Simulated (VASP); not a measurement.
# YAl3N4 (Cmc2_1) in VASP: further runs, part 2 of 2

VASP 6.6.1. The steps go on from the part before.

### 3 Single point, PBEsol

This run uses another cell than the first one, of 11.98 Å³/atom.

Input file INCAR:

```
SYSTEM = YAl3N4
PREC     = Accurate       ! precision mode
ENCUT    = 520            ! plane-wave cutoff, eV
EDIFF    = 1E-6           ! SCF threshold, eV
ISMEAR   = 0              ! smearing method
SIGMA    = 0.02           ! smearing width, eV
LREAL    = Auto         
LASPH    = .True.         ! aspherical terms in the spheres
NELM     = 80             ! most SCF steps
ALGO     = Normal         ! electronic algorithm
ISIF     = 2              ! what is computed and relaxed
LWAVE    = .False.        ! write WAVECAR
LCHARG   = .False.        ! write CHGCAR
GGA      = PS             ! functional
NBANDS   = 54             ! bands
```

Input file KPOINTS:

```
regular mesh
0
Gamma
  6 4 4
  0 0 0
```

Input file POSCAR:

```
YAl3N4
1.0
    0.0000000000      0.0000000000     -5.1170372150
    3.3483027074      5.7994304083      0.0000000000
    3.1706886410     -5.6968848792      0.0000000000
Y Al N
2 6 8
Direct
    0.0039299771      0.1484843096      0.2969686192
    0.5039299771      0.3515156904      0.7030313808
    0.0007706821      0.1621061363      0.8295675487
    0.0131082904      0.6618980593      0.3237961186
    0.0007706821      0.6674614124      0.8295675487
    0.5007706821      0.3378938637      0.1704324513
    0.5131082904      0.8381019407      0.6762038814
    0.5007706821      0.8325385876      0.1704324513
    0.5516559621      0.1590015454      0.3180030909
    0.6391512686      0.1462858975      0.8588230370
    0.6314618690      0.6679975667      0.3359951335
    0.6391512686      0.7125371395      0.8588230370
    0.0516559621      0.3409984546      0.6819969091
    0.1391512686      0.3537141025      0.1411769630
    0.1314618690      0.8320024333      0.6640048665
    0.1391512686      0.7874628605      0.1411769630
```

Potentials or basis: VASP PAW PBE potentials, release 64 (Y_sv, Al, N).

The run is started by

```bash
$ cat potpaw_PBE.64/Y_sv/POTCAR potpaw_PBE.64/Al/POTCAR potpaw_PBE.64/N/POTCAR > POTCAR
$ mpirun -np 1 vasp_std > vasp.out
```

Run time: 6.2 min. Hardware: 1 thread of Intel Xeon 6975P-C (Granite Rapids), shared host; peak memory 0.41 GiB.

It converged, with:

```yaml
Free_energy: -129.3047 eV
Pressure: -0.1 GPa
Largest_force: 0.014 eV/Å
Band_gap_on_the_k_mesh: 2.71 eV (least direct gap 2.90 eV)
```

Forces on the atoms (eV/Å):
```
Y    0.006 -0.003  0.004
Y   -0.006  0.003  0.004
Al  -0.007 -0.002 -0.012
Al   0.007 -0.004  0.001
Al  -0.002  0.007 -0.012
Al   0.007  0.002 -0.012
Al  -0.007  0.004  0.001
Al   0.002 -0.007 -0.012
N    0.007 -0.004 -0.009
N   -0.002  0.009  0.011
N   -0.001  0.001  0.006
N   -0.009 -0.003  0.011
N   -0.007  0.004 -0.009
N    0.002 -0.009  0.011
N    0.001 -0.001  0.006
N    0.009  0.003  0.011
```

Stress tensor (GPa, compression positive):
```
-0.13 -0.01  0.00
-0.01 -0.15  0.00
 0.00  0.00 -0.05
```

Levels at points of the mesh, in eV from the valence-band top:
```tsv
k point	band 36	band 37	band 38	band 39	band 40	band 41	band 42	band 43	band 44	band 45
(0.00, 0.00, 0.00)	-0.66	-0.56	-0.55	-0.32	-0.19	2.71	3.62	3.87	4.16	4.38
(0.50, 0.00, 0.00)	-1.27	-0.71	-0.71	-0.35	-0.35	3.87	3.87	4.23	4.23	4.66
(0.00, 0.50, 0.00)	-0.78	-0.52	-0.48	-0.17	-0.10	3.85	3.88	4.41	4.53	5.06
(0.50, 0.50, 0.00)	-1.01	-0.44	-0.44	-0.23	-0.23	4.41	4.41	4.59	4.59	5.32
(0.00, 0.00, 0.50)	-0.84	-0.36	-0.33	-0.31	-0.02	3.41	3.91	3.96	4.89	5.21
(0.50, 0.00, 0.50)	-1.32	-0.47	-0.47	-0.10	-0.10	4.20	4.20	4.79	4.79	5.07
```

Caveat: the PAW data sets were made with another functional, which shifts forces and pressure a little. A k mesh can miss the band edges.

### 4 Single point, PBEsol

This run uses another cell than the first one, of 11.98 Å³/atom.

Input file INCAR:

```
PREC = Accurate ; ENCUT = 520
EDIFF = 1E-7 ; ISMEAR = 0
SIGMA = 0.02 ; LREAL = Auto
LASPH = True ; NELM = 80
ALGO = Normal ; ISIF = 2
LWAVE = False ; LCHARG = False
GGA = PS ; NBANDS = 54
```

Input file KPOINTS:

```
Automatic mesh
0
Gamma
  6 4 4
```

POSCAR is that of step 3.

The run is started by

```bash
$ cat potpaw_PBE.64/Y_sv/POTCAR potpaw_PBE.64/Al/POTCAR potpaw_PBE.64/N/POTCAR > POTCAR
$ mpirun -np 1 vasp_std > vasp.out
```

Wall time 6.8 min (1 thread of Intel Xeon 6975P-C (Granite Rapids), shared host); peak memory 0.41 GiB.

Results (log left out):

| Property | Result |
| --- | --- |
| Free energy | -129.3047 eV |
| Pressure | -0.1 GPa |
| Largest force | 0.014 eV/Å |
| Band gap on the k mesh | 2.71 eV (least direct gap 2.90 eV) |

Forces in eV/Å, atoms in the order of the input:
```
Y    0.006 -0.003  0.004
Y   -0.006  0.003  0.004
Al  -0.007 -0.002 -0.012
Al   0.007 -0.004  0.001
Al  -0.002  0.007 -0.012
Al   0.007  0.002 -0.012
Al  -0.007  0.004  0.001
Al   0.002 -0.007 -0.012
N    0.008 -0.004 -0.009
N   -0.002  0.009  0.011
N   -0.001  0.001  0.006
N   -0.009 -0.003  0.011
N   -0.008  0.004 -0.009
N    0.002 -0.009  0.011
N    0.001 -0.001  0.006
N    0.009  0.003  0.011
```

Stress tensor (GPa, compression positive):
```
-0.13 -0.01  0.00
-0.01 -0.15  0.00
 0.00  0.00 -0.05
```

Levels at points of the mesh, in eV from the valence-band top:
| k point | band 38 | band 39 | band 40 | band 41 | band 42 | band 43 |
| --- | --- | --- | --- | --- | --- | --- |
| (0.00, 0.00, 0.00) | -0.55 | -0.32 | -0.19 | 2.71 | 3.62 | 3.87 |
| (0.50, 0.00, 0.00) | -0.71 | -0.35 | -0.35 | 3.87 | 3.87 | 4.23 |
| (0.00, 0.50, 0.00) | -0.48 | -0.17 | -0.10 | 3.85 | 3.88 | 4.41 |
| (0.50, 0.50, 0.00) | -0.44 | -0.23 | -0.23 | 4.41 | 4.41 | 4.59 |
| (0.00, 0.00, 0.50) | -0.33 | -0.31 | -0.02 | 3.41 | 3.91 | 3.96 |
| (0.50, 0.00, 0.50) | -0.47 | -0.10 | -0.10 | 4.20 | 4.20 | 4.79 |

Caveat: the PAW data sets were made with another functional, which shifts forces and pressure a little. A k mesh can miss the band edges.

### 5 Single point, PBEsol

This run uses another cell than the first one, of 11.98 Å³/atom.

Input file INCAR:

```
PREC     = Accurate       # precision mode
ENCUT    = 520            # plane-wave cutoff, eV
EDIFF    = 1E-7           # SCF threshold, eV
ISMEAR   = 0              # smearing method
SIGMA    = 0.1            # smearing width, eV
LREAL    = Auto         
LASPH    = T              # aspherical terms in the spheres
NELM     = 80             # most SCF steps
ALGO     = Normal         # electronic algorithm
ISIF     = 2              # what is computed and relaxed
LWAVE    = F              # write WAVECAR
LCHARG   = F              # write CHGCAR
GGA      = PS             # functional
NBANDS   = 54             # bands
```

Input file KPOINTS:

```
regular mesh
0
Gamma
  4 6 6
```

Changes to POSCAR since step 4:

```diff
@@ -16,3 +16,3 @@
     0.5007706821      0.8325385876      0.1704324513
-    0.5516559621      0.1590015454      0.3180030909
+    0.5516559621      0.1590015455      0.3180030909
     0.6391512686      0.1462858975      0.8588230370
@@ -20,3 +20,3 @@
     0.6391512686      0.7125371395      0.8588230370
-    0.0516559621      0.3409984546      0.6819969091
+    0.0516559621      0.3409984545      0.6819969091
     0.1391512686      0.3537141025      0.1411769630
```

The run is started by

```bash
$ cat potpaw_PBE.64/Y_sv/POTCAR potpaw_PBE.64/Al/POTCAR potpaw_PBE.64/N/POTCAR > POTCAR
$ mpirun -np 1 vasp_std > vasp.out
```

Wall time 11 min (1 thread of Intel Xeon 6975P-C (Granite Rapids), shared host); peak memory 0.46 GiB.

It converged, with:

* Free energy: -129.3039 eV
* Pressure: -0.1 GPa
* Largest force: 0.014 eV/Å
* Band gap on the k mesh: 2.71 eV (least direct gap 2.90 eV)

Forces in eV/Å, atoms in the order of the input:
```
Y    0.005 -0.003  0.005
Y   -0.005  0.003  0.005
Al  -0.007 -0.002 -0.012
Al   0.007 -0.004  0.001
Al  -0.002  0.007 -0.012
Al   0.007  0.002 -0.012
Al  -0.007  0.004  0.001
Al   0.002 -0.007 -0.012
N    0.008 -0.004 -0.009
N   -0.002  0.009  0.011
N   -0.001  0.001  0.006
N   -0.009 -0.003  0.011
N   -0.008  0.004 -0.009
N    0.002 -0.009  0.011
N    0.001 -0.001  0.006
N    0.009  0.003  0.011
```

Stress tensor (GPa, compression positive):
```
-0.13 -0.01  0.00
-0.01 -0.15  0.00
 0.00  0.00 -0.05
```

Levels at points of the mesh, in eV from the valence-band top:
```csv
k point,band 36,band 37,band 38,band 39,band 40,band 41,band 42,band 43,band 44,band 45
"(0.00, 0.00, 0.00)",-0.66,-0.56,-0.55,-0.32,-0.19,2.71,3.62,3.87,4.16,4.38
"(0.50, 0.00, 0.00)",-1.27,-0.71,-0.71,-0.34,-0.34,3.87,3.87,4.23,4.23,4.66
"(0.00, 0.50, 0.00)",-0.77,-0.52,-0.47,-0.17,-0.10,3.85,3.88,4.41,4.53,5.07
"(0.50, 0.50, 0.00)",-1.01,-0.44,-0.44,-0.23,-0.23,4.41,4.41,4.59,4.59,5.32
"(0.00, 0.00, 0.50)",-0.83,-0.36,-0.33,-0.31,-0.02,3.41,3.91,3.96,4.89,5.21
"(0.50, 0.00, 0.50)",-1.32,-0.47,-0.47,-0.10,-0.10,4.20,4.20,4.80,4.80,5.07
```

Caveat: the PAW data sets were made with another functional, which shifts forces and pressure a little.

### 6 The runs side by side

| cell | k mesh | smearing | gap on the mesh (eV) | pressure (GPa) | largest force (eV/Å) |
| --- | --- | --- | --- | --- | --- |
| a = 5.087, b = 6.358, c = 6.358 Å, angles 120.0, 90.0, 90.0°, 16 atoms, atomic positions A | 4 × 3 × 3 | gaussian 0.1 eV | 2.87 | 26.5 | 8.14 |
| a = 5.117, b = 6.697, c = 6.520 Å, angles 120.9, 90.0, 90.0°, 16 atoms, atomic positions B | 6 × 4 × 4 | gaussian 0.02 eV | 2.71 | -0.1 | 0.01 |
| a = 5.117, b = 6.697, c = 6.520 Å, angles 120.9, 90.0, 90.0°, 16 atoms, atomic positions B | 4 × 6 × 6 | gaussian 0.1 eV | 2.71 | -0.1 | 0.01 |

Alike in all rows: task single point; level PBEsol; potentials or basis VASP PAW PBE potentials, release 64 (Y_sv, Al, N); no spin polarisation; cutoff (eV) 520.

Caveats: the PAW data sets were made with another functional, which shifts forces and pressure a little; the cell stands under pressure (at least some runs).

Absolute energies hang on the potentials; compare differences alone.
